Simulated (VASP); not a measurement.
# Ni (Fm-3m) in VASP: notebook

Runs on Ni. Level: PBEsol. Tasks: single point, relaxation of cell and atoms.

All numbers are computed with VASP 6.6.1; they aren't measurements. Logs are shortened: lines on timing, memory, paths and dates and some standing lists are left out, and cuts for length are marked.

## 1. The cell of the first run

The structure is cubic, space group Fm-3m (No. 225). The conventional cell has a = 3.456 Å, b = 3.456 Å, c = 3.456 Å, α = 90.00°, β = 90.00°, γ = 90.00°. Ni (site symmetry m-3m) has 12 Ni at 2.44 Å within 3.2 Å.

## 2. Single point, PBEsol

Input file INCAR:

```
PREC = Accurate ; ENCUT = 600
EDIFF = 1E-6 ; ISMEAR = 1
SIGMA = 0.0173 ; LREAL = F
LASPH = T ; NELM = 120
ALGO = Normal ; ISIF = 2
LWAVE = F ; LCHARG = T
GGA = PS ; LELF = T
LVHAR = T ; NBANDS = 11
GGA_COMPAT = F
```

Input file KPOINTS:

```
regular mesh
0
Gamma
  14 14 14
```

Input file POSCAR:

```
Ni
1.0
    0.0000000000      1.7277584441      1.7277584441
    1.7277584441      0.0000000000      1.7277584441
    1.7277584441      1.7277584441      0.0000000000
Ni
1
Direct
    0.0000000000      0.0000000000      0.0000000000
```

Potentials or basis: VASP PAW PBE potentials, release 64 (Ni).

Started as:

```bash
$ cat potpaw_PBE.64/Ni/POTCAR > POTCAR
$ mpirun -np 1 vasp_std > vasp.out
```

OUTCAR:

```text
PREC = Accurate
   ENCUT = 600
   EDIFF = 1E-6
   ISMEAR = 1
   LREAL = F
   LASPH = T
   NELM = 120
   ISIF = 2
   GGA = PS

 ion  position               nearest neighbor table
   1  0.000  0.000  0.000-

  LATTYP: Found a face centered cubic cell.
 ALAT       =     3.4555168882

  Lattice vectors:

 A1 = (   0.0000000000,   1.7277584441,   1.7277584441)
 A2 = (   1.7277584441,   0.0000000000,   1.7277584441)
 A3 = (   1.7277584441,   1.7277584441,   0.0000000000)

Analysis of symmetry for initial positions (statically):
=====================================================================
 Subroutine PRICEL returns:
 Original cell was already a primitive cell.

 Routine SETGRP: Setting up the symmetry group for a
 face centered cubic supercell.

 Subroutine GETGRP returns: Found 48 space group operations
 (whereof 48 operations were pure point group operations)
 out of a pool of 48 trial point group operations.

The static configuration has the point symmetry O_h .

Analysis of symmetry for dynamics (positions and initial velocities):
=====================================================================
 Subroutine PRICEL returns:
 Original cell was already a primitive cell.

 Routine SETGRP: Setting up the symmetry group for a
 face centered cubic supercell.

 Subroutine GETGRP returns: Found 48 space group operations
 (whereof 48 operations were pure point group operations)
 out of a pool of 48 trial point group operations.

The dynamic configuration has the point symmetry O_h .

 Subroutine INISYM returns: Found 48 space group operations
 (whereof 48 operations are pure point group operations),
 and found     1 'primitive' translations

----------------------------------------------------------------------------------------

                                     Primitive cell

  volume of cell :      10.3152

  direct lattice vectors                    reciprocal lattice vectors
     0.000000000  1.727758444  1.727758444    -0.289392306  0.289392306  0.289392306
     1.727758444  0.000000000  1.727758444     0.289392306 -0.289392306  0.289392306
     1.727758444  1.727758444  0.000000000     0.289392306  0.289392306 -0.289392306

  length of vectors
     2.443419424  2.443419424  2.443419424     0.501242177  0.501242177  0.501242177

  position of ions in fractional coordinates (direct lattice)
     0.000000000  0.000000000  0.000000000

  ion indices of the primitive-cell ions
   primitive index   ion index
                 1           1

----------------------------------------------------------------------------------------

 KPOINTS: regular mesh

Automatic generation of k-mesh.
 Grid dimensions read from file:
 generate k-points for:   14   14   14

 Generating k-lattice:

  Cartesian coordinates                     Fractional coordinates (reciprocal lattice)
    -0.020670879  0.020670879  0.020670879     0.071428571  0.000000000  0.000000000
     0.020670879 -0.020670879  0.020670879     0.000000000  0.071428571  0.000000000
     0.020670879  0.020670879 -0.020670879     0.000000000  0.000000000  0.071428571

  Length of vectors
     0.035803013  0.035803013  0.035803013

  Shift w.r.t. Gamma in fractional coordinates (k-lattice)
     0.000000000  0.000000000  0.000000000

 Subroutine IBZKPT returns following result:
 ===========================================

 Found    104 irreducible k-points:

 Following reciprocal coordinates:
            Coordinates               Weight
  0.000000  0.000000  0.000000      1.000000
  0.071429  0.000000  0.000000      8.000000
  0.142857  0.000000  0.000000      8.000000
  0.214286  0.000000  0.000000      8.000000
  0.285714  0.000000  0.000000      8.000000
  0.357143  0.000000  0.000000      8.000000
[... 16 lines left out ...]
  0.214286  0.142857  0.000000     24.000000
  0.285714  0.142857  0.000000     24.000000
 [... further k-points ...]
   k-points           NKPTS =    104   k-points in BZ     NKDIM =    104   number of bands    NBANDS=     11
   number of dos      NEDOS =    301   number of ions     NIONS =      1
   total plane-waves  NPLWV =   8000
   dimension x,y,z NGX =    20 NGY =   20 NGZ =   20
   dimension x,y,z NGXF=    40 NGYF=   40 NGZF=   40
   ions per type =               1
   NGX,Y,Z   is equivalent  to a cutoff of  13.61, 13.61, 13.61 a.u.
   NGXF,Y,Z  is equivalent  to a cutoff of  27.22, 27.22, 27.22 a.u.
 SYSTEM =  unknown system
   PREC   = accura    normal or accurate (medium, high low for compatibility)
   ISTART =      0    job   : 0-new  1-cont  2-samecut
   ICHARG =      2    charge: 1-file 2-atom 10-const
   ISPIN  =      1    spin polarized calculation?
   LNONCOLLINEAR =      F non collinear calculations
   LSORBIT =      F    spin-orbit coupling
   LASPH  =      T    aspherical Exc in radial PAW
   ENCUT  =  600.0 eV  44.10 Ry    6.64 a.u.   4.88  4.88  4.88*2*pi/ulx,y,z
   NELM   =    120;   NELMIN=  2; NELMDL= -5     # of ELM steps
   EDIFF  = 0.1E-05   stopping-criterion for ELM
   LREAL  =      F    real-space projection
   EDIFFG = 0.1E-04   stopping-criterion for IOM
   NSW    =      0    number of steps for IOM
   IBRION =     -1    ionic relax: 0-MD 1-quasi-New 2-CG
   NFREE  =      0    steps in history (QN), initial steepest desc. (CG)
   ISIF   =      2    stress and relaxation
   ISYM   =      2    0-nonsym 1-usesym 2-fastsym
   POTIM  = 0.5000    time-step for ionic-motion
   TEBEG  =    0.0;   TEEND  =   0.0 temperature during run
   PSTRESS=    0.0 pullay stress
   NELECT =      10.0000    total number of electrons
   NUPDOWN=      -1.0000    fix difference up-down
   EMIN   =  10.00;   EMAX   =-10.00  energy-range for DOS
   EFERMI =   0.00;   METHOD = LEGACY
   ISMEAR =     1;   SIGMA  =   0.02  broadening in eV -4-tet -1-fermi 0-gaus
   EFERMI_NEDOS =   21; number of points for ismear=-14 and -15
   IALGO  =     38    algorithm
   IMIX   =      4    mixing-type and parameters
     AMIX     =   0.40;   BMIX     =  1.00
     AMIX_MAG =   1.60;   BMIX_MAG =  1.00
  volume/ion in A,a.u.               =      10.32        69.61
  Fermi-wavevector in a.u.,A,eV,Ry     =   1.620249  3.061827 35.718115  2.625207
  Thomas-Fermi vector in A             =   2.714218
   LORBIT       =      0    0 simple, 1 ext, 2 COOP (PROOUT), +10 PAW based schemes
   GGA     = PS    functional components
   LHFCALC =     F    Hartree Fock is set to
   AEXX    =    0.0000 exact exchange contribution
   IVDW    =     0    specifies the selected vdW correction
   LEPSILON=     F    determine dielectric tensor
   LRPA    =     F    only Hartree local field effects (RPA)
 non-spin polarized calculation
 Methfessel and Paxton  Order N= 1 SIGMA  =   0.02
  energy-cutoff  :      600.00
  volume of cell :       10.32
 maximum number of plane-waves:       354
   NGX =  9   NGY =  9   NGZ =  9

 number of electron      10.0000000 magnetization

 number of electron       9.9999993 magnetization

 Free energy of the ion-electron system (eV)
  ---------------------------------------------------
  ext. energy  EPLUGINS =         0.00000000
  ---------------------------------------------------
  free energy    TOTEN  =        -6.08116509 eV

  energy without entropy =       -6.08114018  energy(sigma->0) =       -6.08115678

 E-fermi :   9.7426     XC(G=0): -13.7552

 val. band max:        9.7412815071   @ k =   0.4286   0.1429   0.0000
 cond. band min:       9.7503633316   @ k =  -0.2143   0.1429   0.0000
 fundamental gap:      0.0090818245
 Fermi energy:         9.7425995727

 k-point     1 :       0.0000    0.0000    0.0000
  band No.  band energies     occupation
      1       0.5176      2.00000
      2       7.7553      2.00000
      3       7.7553      2.00000
      4       7.7553      2.00000
      5       8.9676      2.00000
      6       8.9676      2.00000
      7      34.0541      0.00000
      8      38.3678      0.00000
      9      38.3678      0.00000
     10      38.3678      0.00000
     11      41.5349      0.00000

 k-point     2 :       0.0714    0.0000    0.0000
  band No.  band energies     occupation
      1       0.7253      2.00000
      2       7.6958      2.00000
      3       7.8038      2.00000
      4       7.8038      2.00000
      5       8.9466      2.00000
      6       8.9466      2.00000
      7      33.4299      0.00000
      8      36.2166      0.00000
      9      37.9510      0.00000
     10      37.9510      0.00000
     11      42.1645      0.00000

 k-point     3 :       0.1429    0.0000    0.0000
  band No.  band energies     occupation
      1       1.3325      2.00000
      2       7.5447      2.00000
      3       7.9159      2.00000
      4       7.9159      2.00000
      5       8.9167      2.00000
      6       8.9167      2.00000
      7      30.5077      0.00000
      8      35.0950      0.00000
      9      37.2186      0.00000
     10      37.2186      0.00000
     11      42.5028      0.00000

 k-point     4 :       0.2143    0.0000    0.0000
  band No.  band energies     occupation
      1       2.2813      2.00000
      2       7.3846      2.00000
      3       7.9885      2.00000
      4       7.9885      2.00000
      5       8.9756      2.00000
      6       8.9756      2.00000
      7      26.8016      0.00000
      8      34.5540      0.00000
      9      36.5727      0.00000
     10      36.5727      0.00000
     11      42.6903      0.00000
[... 239 lines left out ...]
 k-point    22 :       0.1429    0.1429    0.0000
  band No.  band energies     occupation
      1       1.5981      2.00000
      2       7.3512      2.00000
      3       8.0766      2.00000
      4       8.0766      2.00000
      5       8.6099      2.00000
      6       9.1115      2.00000
      7      32.6622      0.00000
      8      33.8016      0.00000
      9      33.8016      0.00000
     10      34.8698      0.00000
     11      41.9476      0.00000

 k-point    23 :       0.2143    0.1429    0.0000
  band No.  band energies     occupation
      1       2.2947      2.00000
      2       7.1581      2.00000
      3       8.1517      2.00000
      4       8.2257      2.00000
      5       8.5822      2.00000
      6       9.1937      2.00000
      7      29.7950      0.00000
      8      32.6006      0.00000
      9      33.0000      0.00000
     10      35.3105      0.00000
     11      40.2375      0.00000

 k-point    24 :       0.2857    0.1429    0.0000
  band No.  band energies     occupation
      1       3.2758      2.00000
      2       6.9954      2.00000
      3       7.9647      2.00000
      4       8.2873      2.00000
      5       8.9459      2.00000
      6       9.3522      2.00000
      7      26.0868      0.00000
      8      31.7668      0.00000
      9      32.2576      0.00000
     10      35.2586      0.00000
     11      40.6674      0.00000

 [... further k-points ...]

------------------------ aborting loop because EDIFF is reached ----------------------------------------

  FORCE on cell =-STRESS in cart. coord.  units (eV):
  Direction    XX          YY          ZZ          XY          YZ          ZX
  --------------------------------------------------------------------------------------
  -------------------------------------------------------------------------------------
  Total       -0.0061585     -0.0061585     -0.0061585      0.0000000     -0.0000000     -0.0000000
  in kB       -0.9565424     -0.9565424     -0.9565424      0.0000000     -0.0000000     -0.0000000
  external PRESSURE =      -0.9565424 kB  Pullay stress =       0.0000000 kB

 VOLUME and BASIS-vectors are now :
 -----------------------------------------------------------------------------
  energy-cutoff  :      600.00
  volume of cell :       10.32
      direct lattice vectors                 reciprocal lattice vectors
     0.000000000  1.727758444  1.727758444    -0.289392306  0.289392306  0.289392306
     1.727758444  0.000000000  1.727758444     0.289392306 -0.289392306  0.289392306
     1.727758444  1.727758444  0.000000000     0.289392306  0.289392306 -0.289392306

 POSITION                                       TOTAL-FORCE (eV/Angst)
 -----------------------------------------------------------------------------------
      0.00000      0.00000      0.00000         0.000000     -0.000000      0.000000
 -----------------------------------------------------------------------------------
    total drift:                                0.000000      0.000000      0.000000

  FREE ENERGIE OF THE ION-ELECTRON SYSTEM (eV)
  ---------------------------------------------------
  free  energy   TOTEN  =        -6.0811650857 eV

  energy  without entropy=       -6.0811401823  energy(sigma->0) =       -6.08115678
```

It took 14 s on 1 thread of Intel Xeon Platinum 8488C (Sapphire Rapids), shared host; peak memory 0.13 GiB.

What came out:

- Free energy: -6.0812 eV
- Pressure: -0.1 GPa
- Band gap on the k mesh: zero (band 5 reaches 9.95 eV, above the bottom of band 6 at 8.92 eV)

Caveat: the PAW data sets were made with another functional, which shifts forces and pressure a little; the run has no spin polarisation. Spin polarisation is off, so any magnetic state and its effect on volume and gap are missing.

(Part 1 of 2 ends here.)
